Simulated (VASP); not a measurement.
# InGa3As4 (Amm2) in VASP: single point with PBEsol

Aim: the single point of InGa3As4 with PBEsol.

All numbers are computed with VASP 6.6.1; they aren't measurements. Logs are shortened: lines on timing, memory, paths and dates and some standing lists are left out, and cuts for length are marked.

**1. The cell of the first run**

The structure is orthorhombic, space group Amm2 (No. 38). Conventional cell: a = 4.074 Å, b = 8.162 Å, c = 11.559 Å, α = 90.00°, β = 90.00°, γ = 90.00°. Within 3.4 Å of In (site symmetry mm2) lie 4 As at 2.57 to 2.59 Å. Ga (site symmetry m) has 4 As at 2.44 to 2.50 Å within 3.2 Å. Ga (site symmetry mm2) has 4 As at 2.47 to 2.50 Å within 3.3 Å. As (site symmetry m) has 3 Ga at 2.47 Å and 1 In at 2.59 Å within 3.3 Å. Within 3.3 Å of As (site symmetry mm2) lie 4 Ga at 2.50 Å. Within 3.2 Å of As (site symmetry mm2) lie 2 Ga at 2.44 Å and 2 In at 2.57 Å.

**2. Single point, PBEsol**

Contents of INCAR:

```
PREC     = Accurate       # precision mode
ENCUT    = 520            # plane-wave cutoff, eV
EDIFF    = 1E-6           # SCF threshold, eV
ISMEAR   = 0              # smearing method
SIGMA    = 0.01           # smearing width, eV
LREAL    = Auto         
LASPH    = T              # aspherical terms in the spheres
NELM     = 80             # most SCF steps
ALGO     = Normal         # electronic algorithm
ISIF     = 2              # what is computed and relaxed
LWAVE    = F              # write WAVECAR
LCHARG   = T              # write CHGCAR
GGA      = PS             # functional
LVHAR    = T            
NBANDS   = 86             # bands
KPAR     = 2
```

Contents of KPOINTS:

```
Automatic mesh
0
Gamma
  6 6 6
```

Contents of POSCAR:

```
InGa3As4
1.0
   -5.7609723541      5.7609723541      0.0000000000
   -5.7662154798     -0.0052431257      5.7794283509
    0.0052431257      5.7662154798      5.7794283509
In Ga As
2 6 8
Direct
   -0.0006218841      0.0006218841      0.0006218841
    0.4993781159      0.0006218841      0.0006218841
    0.0000664285      0.4996333708      0.0002337723
    0.0000664285      0.0002337723      0.4996333708
    0.5000664285      0.4996333708      0.0002337723
    0.5000664285      0.0002337723      0.4996333708
   -0.0002340291      0.5002340291      0.5002340291
    0.4997659709      0.5002340291      0.5002340291
    0.8702204114      0.8702591292      0.3893000480
    0.3702204114      0.8702591292      0.3893000480
    0.8749217923      0.3750782077      0.3750782077
    0.8853604412      0.8646395588      0.8646395588
    0.3749217923      0.3750782077      0.3750782077
    0.3853604412      0.8646395588      0.8646395588
    0.8702204114      0.3893000480      0.8702591292
    0.3702204114      0.3893000480      0.8702591292
```

Potentials or basis: VASP PAW PBE potentials, release 64 (In_d, Ga_d, As).

Command:

```bash
cat potpaw_PBE.64/In_d/POTCAR potpaw_PBE.64/Ga_d/POTCAR potpaw_PBE.64/As/POTCAR > POTCAR
mpirun -np 2 vasp_std > vasp.out
```

OUTCAR:

```text
PREC = Accurate
   ENCUT = 520
   EDIFF = 1E-6
   ISMEAR = 0
   LREAL = Auto
   LASPH = T
   NELM = 80
   ISIF = 2
   GGA = PS

 ion  position               nearest neighbor table
   1  0.999  0.001  0.001-  12 2.57  14 2.57   9 2.59  15 2.59
   2  0.499  0.001  0.001-  12 2.57  14 2.57  10 2.59  16 2.59
   3  0.000  0.500  0.000-  12 2.44  16 2.47  15 2.47  11 2.50
   4  0.000  0.000  0.500-  12 2.44  10 2.47   9 2.47  11 2.50
   5  0.500  0.500  0.000-  14 2.44  15 2.47  16 2.47  13 2.50
   6  0.500  0.000  0.500-  14 2.44   9 2.47  10 2.47  13 2.50
[... 8 lines left out ...]
  15  0.870  0.389  0.870-   5 2.47   3 2.47   7 2.47   1 2.59
  16  0.370  0.389  0.870-   3 2.47   5 2.47   8 2.47   2 2.59

  LATTYP: Found a body centered orthorhombic cell.
 ALAT       =     8.1472452356
 B/A-ratio  =     1.0018202225
 C/A-ratio  =     1.4187441727

  Lattice vectors:

 A1 = (   0.0052431257,   5.7662154798,   5.7794283509)
 A2 = (  -0.0052431257,  -5.7662154798,   5.7794283509)
 A3 = (   5.7662154798,   0.0052431257,  -5.7794283509)

Analysis of symmetry for initial positions (statically):
=====================================================================
 Subroutine PRICEL returns following result:

  LATTYP: Found a base centered orthorhombic cell.
 ALAT       =     8.1620750346
 B/A-ratio  =     1.4161664347
 C/A-ratio  =     0.4990915424

  Lattice vectors:

 A1 = (  -2.8857293028,  -2.8857293028,  -5.7794283509)
 A2 = (  -2.8857293028,  -2.8857293027,   5.7794283509)
 A3 = (  -2.8804861770,   2.8804861770,   0.0000000000)

   2 primitive cells build up your supercell.

 Routine SETGRP: Setting up the symmetry group for a
 body centered orthorhombic supercell.

 Subroutine GETGRP returns: Found  4 space group operations
 (whereof  4 operations were pure point group operations)
 out of a pool of  8 trial point group operations.

The static configuration has the point symmetry C_2v.

Analysis of symmetry for dynamics (positions and initial velocities):
=====================================================================
 Subroutine PRICEL returns following result:

  LATTYP: Found a base centered orthorhombic cell.
 ALAT       =     8.1620750346
 B/A-ratio  =     1.4161664347
 C/A-ratio  =     0.4990915424

  Lattice vectors:

 A1 = (  -2.8857293028,  -2.8857293028,  -5.7794283509)
 A2 = (  -2.8857293028,  -2.8857293027,   5.7794283509)
 A3 = (  -2.8804861770,   2.8804861770,   0.0000000000)

   2 primitive cells build up your supercell.

 Routine SETGRP: Setting up the symmetry group for a
 body centered orthorhombic supercell.

 Subroutine GETGRP returns: Found  4 space group operations
 (whereof  4 operations were pure point group operations)
 out of a pool of  8 trial point group operations.

The dynamic configuration has the point symmetry C_2v.

 Subroutine INISYM returns: Found  4 space group operations
 (whereof  4 operations are pure point group operations),
 and found     2 'primitive' translations

----------------------------------------------------------------------------------------

                                     Primitive cell

  volume of cell :     192.1614

  direct lattice vectors                    reciprocal lattice vectors
    -2.885729303 -2.885729303 -5.779428351    -0.086633213 -0.086633213 -0.086513747
    -2.885729303 -2.885729303  5.779428351    -0.086633213 -0.086633213  0.086513747
    -2.880486177  2.880486177  0.000000000    -0.173581809  0.173581809 -0.000000000

  length of vectors
     7.075073094  7.075073094  4.073622618     0.149984184  0.149984184  0.245481748

  position of ions in fractional coordinates (direct lattice)
     0.999378116  0.000621884  0.000000000
     0.999766228  0.499633371  0.500000000
     0.500366629  0.000233772  0.500000000
     0.499765971  0.500234029  0.000000000
     0.610699952  0.870259129  0.000000000
     0.624921792  0.375078208  0.500000000
     0.135360441  0.864639559  0.500000000
     0.129740871  0.389300048  0.000000000

  ion indices of the primitive-cell ions
   primitive index   ion index
                 1           1
                 2           3
                 3           4
                 4           7
                 5           9
                 6          11
                 7          12
                 8          15

----------------------------------------------------------------------------------------

 KPOINTS: Automatic mesh

Automatic generation of k-mesh.
 Grid dimensions read from file:
 generate k-points for:    6    6    6

 Generating k-lattice:

  Cartesian coordinates                     Fractional coordinates (reciprocal lattice)
    -0.014465151  0.014465151 -0.014418958     0.166666667  0.000000000  0.000000000
    -0.014438869 -0.014438869  0.014418958     0.000000000  0.166666667  0.000000000
     0.014438869  0.014438869  0.014418958     0.000000000  0.000000000  0.166666667

  Length of vectors
     0.025027735  0.024997364  0.024997364

  Shift w.r.t. Gamma in fractional coordinates (k-lattice)
     0.000000000  0.000000000  0.000000000

 Subroutine IBZKPT returns following result:
 ===========================================

 Found     46 irreducible k-points:

 Following reciprocal coordinates:
            Coordinates               Weight
  0.000000  0.000000  0.000000      1.000000
  0.166667  0.000000  0.000000      4.000000
  0.333333 -0.000000 -0.000000      4.000000
  0.500000  0.000000  0.000000      2.000000
  0.000000  0.166667 -0.000000      4.000000
  0.166667  0.166667 -0.000000      4.000000
[... 16 lines left out ...]
  0.500000  0.166667  0.166667      4.000000
 -0.333333  0.166667  0.166667      4.000000
 [... further k-points ...]
   k-points           NKPTS =     46   k-points in BZ     NKDIM =     46   number of bands    NBANDS=     86
   number of dos      NEDOS =    301   number of ions     NIONS =     16
   total plane-waves  NPLWV = 262144
   dimension x,y,z NGX =    64 NGY =   64 NGZ =   64
   dimension x,y,z NGXF=   128 NGYF=  128 NGZF=  128
   ions per type =               2   6   8
   NGX,Y,Z   is equivalent  to a cutoff of  13.06, 13.03, 13.03 a.u.
   NGXF,Y,Z  is equivalent  to a cutoff of  26.12, 26.06, 26.06 a.u.
 SYSTEM =  unknown system
   PREC   = accura    normal or accurate (medium, high low for compatibility)
   ISTART =      0    job   : 0-new  1-cont  2-samecut
   ICHARG =      2    charge: 1-file 2-atom 10-const
   ISPIN  =      1    spin polarized calculation?
   LNONCOLLINEAR =      F non collinear calculations
   LSORBIT =      F    spin-orbit coupling
   LASPH  =      T    aspherical Exc in radial PAW
   ENCUT  =  520.0 eV  38.22 Ry    6.18 a.u.  15.15 15.18 15.18*2*pi/ulx,y,z
   NELM   =     80;   NELMIN=  2; NELMDL= -5     # of ELM steps
   EDIFF  = 0.1E-05   stopping-criterion for ELM
   LREAL  =      T    real-space projection
   EDIFFG = 0.1E-04   stopping-criterion for IOM
   NSW    =      0    number of steps for IOM
   IBRION =     -1    ionic relax: 0-MD 1-quasi-New 2-CG
   NFREE  =      0    steps in history (QN), initial steepest desc. (CG)
   ISIF   =      2    stress and relaxation
   ISYM   =      2    0-nonsym 1-usesym 2-fastsym
   POTIM  = 0.5000    time-step for ionic-motion
   TEBEG  =    0.0;   TEEND  =   0.0 temperature during run
   PSTRESS=    0.0 pullay stress
   NELECT =     144.0000    total number of electrons
   NUPDOWN=      -1.0000    fix difference up-down
   EMIN   =  10.00;   EMAX   =-10.00  energy-range for DOS
   EFERMI =   0.00;   METHOD = LEGACY
   ISMEAR =     0;   SIGMA  =   0.01  broadening in eV -4-tet -1-fermi 0-gaus
   EFERMI_NEDOS =   21; number of points for ismear=-14 and -15
   IALGO  =     38    algorithm
   IMIX   =      4    mixing-type and parameters
     AMIX     =   0.40;   BMIX     =  1.00
     AMIX_MAG =   1.60;   BMIX_MAG =  1.00
  volume/ion in A,a.u.               =      24.02       162.10
  Fermi-wavevector in a.u.,A,eV,Ry     =   1.180222  2.230296 18.951870  1.392923
  Thomas-Fermi vector in A             =   2.316518
   LORBIT       =      0    0 simple, 1 ext, 2 COOP (PROOUT), +10 PAW based schemes
   GGA     = PS    functional components
   LHFCALC =     F    Hartree Fock is set to
   AEXX    =    0.0000 exact exchange contribution
   IVDW    =     0    specifies the selected vdW correction
   LEPSILON=     F    determine dielectric tensor
   LRPA    =     F    only Hartree local field effects (RPA)
 non-spin polarized calculation
 Gauss-broadening in eV      SIGMA  =   0.01
  energy-cutoff  :      520.00
  volume of cell :      384.32
 maximum number of plane-waves:     10393
 NGX is ok and might be reduce to    64
   NGX = 31   NGY = 31   NGZ = 31

 number of electron     143.9999930 magnetization

 Free energy of the ion-electron system (eV)
  ---------------------------------------------------
  ext. energy  EPLUGINS =         0.00000000
  ---------------------------------------------------
  free energy    TOTEN  =       -71.20503563 eV

  energy without entropy =      -71.20503559  energy(sigma->0) =      -71.20503561

 E-fermi :   3.9645     XC(G=0):  -9.6074

 val. band max:        3.9374071520   @ k =   0.0000   0.0000   0.0000
 cond. band min:       3.9915301106   @ k =   0.0000   0.0000   0.0000
 fundamental gap:      0.0541229586
 Fermi energy:         3.9644686435

 k-point     1 :       0.0000    0.0000    0.0000
  band No.  band energies     occupation
      1     -10.9682      2.00000
      2     -10.9680      2.00000
      3     -10.9674      2.00000
      4     -10.9437      2.00000
      5     -10.9375      2.00000
      6     -10.9353      2.00000
[... 76 lines left out ...]
     83       5.6679      0.00000
     84       7.6029      0.00000

 k-point     2 :       0.1667    0.0000    0.0000
  band No.  band energies     occupation
      1     -10.9661      2.00000
      2     -10.9660      2.00000
      3     -10.9649      2.00000
      4     -10.9441      2.00000
      5     -10.9366      2.00000
      6     -10.9352      2.00000
[... 1903 lines left out ...]
     83       7.9647      0.00000
     84       8.0455      0.00000

 k-point    24 :      -0.3333    0.1667    0.1667
  band No.  band energies     occupation
      1     -10.9593      2.00000
      2     -10.9569      2.00000
      3     -10.9549      2.00000
      4     -10.9466      2.00000
      5     -10.9368      2.00000
      6     -10.9330      2.00000
[... 76 lines left out ...]
     83       7.9706      0.00000
     84       8.2860      0.00000

 [... further k-points ...]

 [bands above 84 left out]

------------------------ aborting loop because EDIFF is reached ----------------------------------------

  FORCE on cell =-STRESS in cart. coord.  units (eV):
  Direction    XX          YY          ZZ          XY          YZ          ZX
  --------------------------------------------------------------------------------------
  -------------------------------------------------------------------------------------
  Total        0.3349149      0.3349149      0.3785210     -0.0007672      0.0000000      0.0000000
  in kB        1.3962039      1.3962039      1.5779902     -0.0031982      0.0000000      0.0000000
  external PRESSURE =       1.4567993 kB  Pullay stress =       0.0000000 kB

 VOLUME and BASIS-vectors are now :
 -----------------------------------------------------------------------------
  energy-cutoff  :      520.00
  volume of cell :      384.32
      direct lattice vectors                 reciprocal lattice vectors
    -5.760972354  5.760972354  0.000000000    -0.086790904  0.086790904 -0.086513747
    -5.766215480 -0.005243126  5.779428351    -0.086633213 -0.086633213  0.086513747
     0.005243126  5.766215480  5.779428351     0.086633213  0.086633213  0.086513747

 POSITION                                       TOTAL-FORCE (eV/Angst)
 -----------------------------------------------------------------------------------
     -5.76097      5.76097      0.00719        -0.000000      0.000000      0.000473
     -2.88049      2.88049      0.00719         0.000000      0.000000      0.000473
     -2.88138     -0.00089      2.88895         0.002839      0.002839      0.000228
      0.00089      2.88138      2.88895        -0.002839     -0.002839      0.000228
     -5.76186      2.87960      2.88895         0.002839      0.002839      0.000228
     -2.87960      5.76186      2.88895        -0.002839     -0.002839      0.000228
[... 8 lines left out ...]
     -7.25354     10.02938      7.27953        -0.001557     -0.001557      0.004535
     -4.37305      7.14889      7.27953        -0.001557     -0.001557      0.004535
 -----------------------------------------------------------------------------------
    total drift:                                0.000000     -0.000000     -0.004632

  FREE ENERGIE OF THE ION-ELECTRON SYSTEM (eV)
  ---------------------------------------------------
  free  energy   TOTEN  =       -71.2050356263 eV

  energy  without entropy=      -71.2050355918  energy(sigma->0) =      -71.20503561
```

It took 18 min on 2 MPI ranks of Intel Xeon 6975P-C (Granite Rapids), shared host; peak memory 1.2 GiB.

What came out:

```
Free energy            : -71.2050 eV
Pressure               : 0.1 GPa
Largest force          : 0.005 eV/Å
Band gap on the k mesh : 0.05 eV
```

Forces in eV/Å, atoms in the order of the input:
```
In   0.000  0.000  0.000
In   0.000  0.000  0.000
Ga   0.003  0.003  0.000
Ga  -0.003 -0.003  0.000
Ga   0.003  0.003  0.000
Ga  -0.003 -0.003  0.000
Ga   0.000  0.000 -0.004
Ga   0.000  0.000 -0.004
As   0.002  0.002  0.005
As   0.002  0.002  0.005
As   0.000  0.000 -0.003
As   0.000  0.000 -0.003
As   0.000  0.000 -0.003
As   0.000  0.000 -0.003
As  -0.002 -0.002  0.005
As  -0.002 -0.002  0.005
```

Levels at points of the mesh, in eV from the valence-band top:
```
           k point  band 69  band 70  band 71  band 72  band 73  band 74  band 75  band 76
(0.00, 0.00, 0.00)    -0.94    -0.07    -0.05     0.00     0.05     0.65     0.75     0.91
(0.50, 0.00, 0.00)    -0.65    -0.65    -0.64    -0.64     1.17     1.17     2.00     2.00
(0.00, 0.50, 0.00)    -0.84    -0.82    -0.54    -0.43     0.95     1.45     1.86     1.88
(0.50, 0.50, 0.00)    -1.22    -1.22    -1.06    -1.06     1.85     1.85     2.49     2.49
(0.00, 0.50, 0.50)    -1.36    -1.35    -1.04    -0.87     1.81     1.92     2.29     2.31
```

Caveat: semilocal functionals underestimate gaps, and a narrow one can read as zero; the PAW data sets were made with another functional, which shifts forces and pressure a little; spin-orbit coupling is left out, which moves the levels of the heavy elements.
